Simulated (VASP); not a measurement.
Here is a VASP 6.6.1 calculation.

Contents of INCAR:

```
SYSTEM = Tl
  PREC = Accurate
  ENCUT = 520
  EDIFF = 1E-6
  ISMEAR = 0
  SIGMA = 0.1
  LREAL = .False.
  LASPH = .True.
  NELM = 60
  ALGO = Normal
  ISIF = 2
  LWAVE = .False.
  LCHARG = .False.
  GGA = PS
  NBANDS = 12
```

Contents of KPOINTS:

```
Automatic mesh
0
Gamma
  9 9 18
  0 0 0
```

File POSCAR:

```
Tl
1.0
    3.8417168293      0.0000000000      0.0000000000
    0.0000000000      3.8417168293      0.0000000000
   -1.9208584146      1.9208584146      1.9307652854
Tl
1
Direct
    0.0000000000      0.0000000000      0.0000000000
```

Potentials or basis: VASP PAW PBE potentials, release 64 (Tl_d).

Run with:

```sh
$ cat potpaw_PBE.64/Tl_d/POTCAR > POTCAR
$ mpirun -np 1 vasp_std > vasp.out
```

Estimate the band gap on the k mesh.

zero (an odd number of electrons rules out a gap without spin polarisation).

Estimate the pressure.

0.2 GPa.

Stress tensor (GPa, compression positive):
```
0.09 0.00 0.00
0.00 0.09 0.00
0.00 0.00 0.29
```

Caveat: the PAW data sets were made with another functional, which shifts forces and pressure a little; spin-orbit coupling is left out, which moves the levels of the heavy elements.

Cost: a run of the PBEsol single point behind this needed 2.1 min of wall time on one MPI rank of AMD EPYC 7571. The host was shared with other jobs.
